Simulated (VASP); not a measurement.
Wanted: the native input for a VASP 6.6.1 run.

```
Task                   : relaxation of cell and atoms
Functional             : PBE
Potentials or basis    : VASP PAW PBE potentials, release 64 (Li_sv, Sc_sv)
Cutoff                 : 600 eV
k mesh                 : 11 × 11 × 11
Occupations            : fermi-dirac, width 0.05 eV
Spin                   : no spin polarisation
Dipole correction      : no
Further INCAR settings : ALGO = Normal; EDIFF = 1e-06; IBRION = 2; EDIFFG = -0.005; NSW = 100; ISIF = 3
```

The structure of LiSc (CsCl type) lies in POSCAR:

```
LiSc
1.0
    3.3512102553      0.0000000000      0.0000000000
    0.0000000000      3.3512102553      0.0000000000
    0.0000000000      0.0000000000      3.3512102553
Li Sc
1 1
Direct
    0.0000000000      0.0000000000      0.0000000000
    0.5000000000      0.5000000000      0.5000000000
```

These files were run (other wordings do the same):

INCAR

```
SYSTEM = LiSc
PREC = Accurate
ENCUT = 600
EDIFF = 1E-6
ISMEAR = -1
SIGMA = 0.05
LREAL = .FALSE.
LASPH = .TRUE.
NELM = 100
ALGO = Normal
ISIF = 3
LWAVE = .FALSE.
LCHARG = .FALSE.
GGA = PE
IBRION = 2
NSW = 100
EDIFFG = -0.005
```

KPOINTS

```
Automatic mesh
0
G
  11 11 11
  0 0 0
```

Potentials or basis: VASP PAW PBE potentials, release 64 (Li_sv, Sc_sv).

Run with:

```sh
$ cat potpaw_PBE.64/Li_sv/POTCAR potpaw_PBE.64/Sc_sv/POTCAR > POTCAR
$ mpirun -np 1 vasp_std > vasp.out
```

It gave:

- Relaxed volume: 21.21 Å³/atom
- Relaxed cell: a = 3.488 Å, b = 3.488 Å, c = 3.488 Å, α = 90.00°, β = 90.00°, γ = 90.00°
- Space group after relaxing (to 0.1 Å): Pm-3m (No. 221)
- Energy gained by relaxing: 35.9 meV/atom
- Ionic steps: 4
- Pressure after relaxing: 0.0 GPa
- Band gap on the k mesh: zero (bands 7 and 8 overlap by 0.86 eV)

Caveat: the cutoff is under 1.25 times the usual one of these potentials, so pressure, stress and relaxed cells hold a basis-set (Pulay) error.

It took 45 s on 1 thread of Intel(R) Xeon(R) Platinum 8488C (Sapphire Rapids) (shared host), peak memory 0.18 GiB.
